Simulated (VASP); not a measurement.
## CaTb2F2: single point with PBE

The system is CaTb2F2.

```
Ca Tb F
1.0
     3.81362    0.00000    0.00000
    -1.90681    3.30269    0.00000
     0.00000    0.00000    9.62977
Ca Tb F
1 2 2
Direct
  0.00000 0.00000 0.00000
  0.33333 0.66667 0.31952
  0.66667 0.33333 0.68048
  0.33333 0.66667 0.56716
  0.66667 0.33333 0.43284
```

```json
{"Program": "VASP 6.6.1", "Task": "single point", "Functional": "PBE", "Potentials or basis": "VASP PAW PBE potentials, release 64 (Ca_sv, Tb_3, F), 4f in core", "Cutoff": "600 eV", "k mesh": "12 × 12 × 4", "Occupations": "gaussian, width 0.1 eV", "Spin": "no spin polarisation"}
```

| Property | Result |
| --- | --- |
| Pressure | 0.0 GPa |
| Largest force | 0.032 eV/Å |
| Band gap on the k mesh | zero (bands 21 and 22 overlap by 0.25 eV) |

Forces in eV/Å, atoms in the order of the input:
```
Ca   0.000  0.000  0.000
Tb   0.000  0.000 -0.032
Tb   0.000  0.000  0.032
F    0.000  0.000  0.019
F    0.000  0.000 -0.019
```

Stress tensor (GPa, compression positive):
```
-0.01  0.00  0.00
 0.00 -0.01  0.00
 0.00  0.00  0.13
```

Levels at points of the mesh, in eV from the Fermi level:
```
           k point  band 19  band 20  band 21  band 22  band 23  band 24
(0.00, 0.00, 0.00)    -3.56    -1.66    -0.94     0.88     1.84     1.84
(0.50, 0.00, 0.00)    -0.94    -0.50    -0.36     0.00     0.30     1.17
(0.00, 0.00, 0.50)    -3.24    -2.35    -0.62     1.07     1.94     1.94
(0.50, 0.00, 0.50)    -0.91    -0.39    -0.38    -0.15     0.50     0.80
```

Run time: 2.4 min on 1 thread of Intel(R) Xeon(R) 6975P-C (Granite Rapids), on a shared host, peak memory 0.45 GiB.

Caveat: spin-orbit coupling is left out, which moves the levels of the heavy elements; the 4f electrons are frozen in the core, so they carry no moment and show no levels; the run has no spin polarisation. With open d or f shells a metallic result of PBE can be an artefact of self-interaction; +U or a hybrid may open a gap.
